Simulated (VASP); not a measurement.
Here is a VASP 6.6.1 calculation.

The input POSCAR:

```
Ag2O
1.0
    4.7888524400      0.0000000000      0.0000000000
    0.0000000000      4.7888524400      0.0000000000
    0.0000000000      0.0000000000      4.7888524400
Ag O
4 2
Direct
    0.2500000000      0.2500000000      0.2500000000
    0.2500000000      0.7500000000      0.7500000000
    0.7500000000      0.7500000000      0.2500000000
    0.7500000000      0.2500000000      0.7500000000
    0.0000000000      0.0000000000      0.0000000000
    0.5000000000      0.5000000000      0.5000000000
```

File INCAR.step1:

```
PREC     = Accurate       # precision mode
ENCUT    = 580            # plane-wave cutoff, eV
ISMEAR   = -1             # smearing method
SIGMA    = 0.1            # smearing width, eV
LREAL    = F              # projectors in reciprocal space
LASPH    = T              # aspherical terms in the spheres
NELM     = 120            # most SCF steps
GGA      = PE             # functional
ALGO     = Normal         # electronic algorithm
EDIFF    = 1E-5           # SCF threshold, eV
LWAVE    = T              # write WAVECAR
LCHARG   = F              # write CHGCAR
GGA_COMPAT= F            
IBRION   = 2              # ionic algorithm
EDIFFG   = -0.01          # ionic threshold
NELMIN   = 4            
NSW      = 100            # ionic steps
KPAR     = 4
```

INCAR.step2

```
PREC     = Accurate       # precision mode
ENCUT    = 580            # plane-wave cutoff, eV
EDIFF    = 1E-7           # SCF threshold, eV
ISMEAR   = -1             # smearing method
SIGMA    = 0.1            # smearing width, eV
LREAL    = F              # projectors in reciprocal space
LASPH    = T              # aspherical terms in the spheres
NELM     = 120            # most SCF steps
ALGO     = Normal         # electronic algorithm
ISIF     = 2              # what is computed and relaxed
LWAVE    = F              # write WAVECAR
LCHARG   = F              # write CHGCAR
METAGGA  = R2SCAN         # meta-GGA
LMIXTAU  = T            
IBRION   = 2              # ionic algorithm
NSW      = 50             # ionic steps
EDIFFG   = -0.01          # ionic threshold
ISTART   = 1            
GGA_COMPAT= F            
NELMIN   = 4            
KPAR     = 4
```

The input KPOINTS:

```
regular mesh
0
Gamma
  7 7 7
```

Potentials or basis: VASP PAW PBE potentials, release 64 (Ag, O).

Command:

```console
$ cat potpaw_PBE.64/Ag/POTCAR potpaw_PBE.64/O/POTCAR > POTCAR
$ cp INCAR.step1 INCAR
$ mpirun -np 4 vasp_std > vasp.out
$ cp INCAR.step2 INCAR
$ mpirun -np 4 vasp_std > vasp.out
```

(1) What does it give for the band gap on the k mesh?

Results:

(1) 0.21 eV.

Caveat: the relaxation stopped at its first step, so nothing moved; semilocal functionals underestimate gaps, and a narrow one can read as zero; an odd mesh through Γ misses points on the zone boundary, where band edges can lie.

Time and hardware: the r2SCAN relaxation behind this (6 atoms in its input) took 77 s on 4 MPI ranks of virtual AMD Turin. The host was shared, so the time is rough.
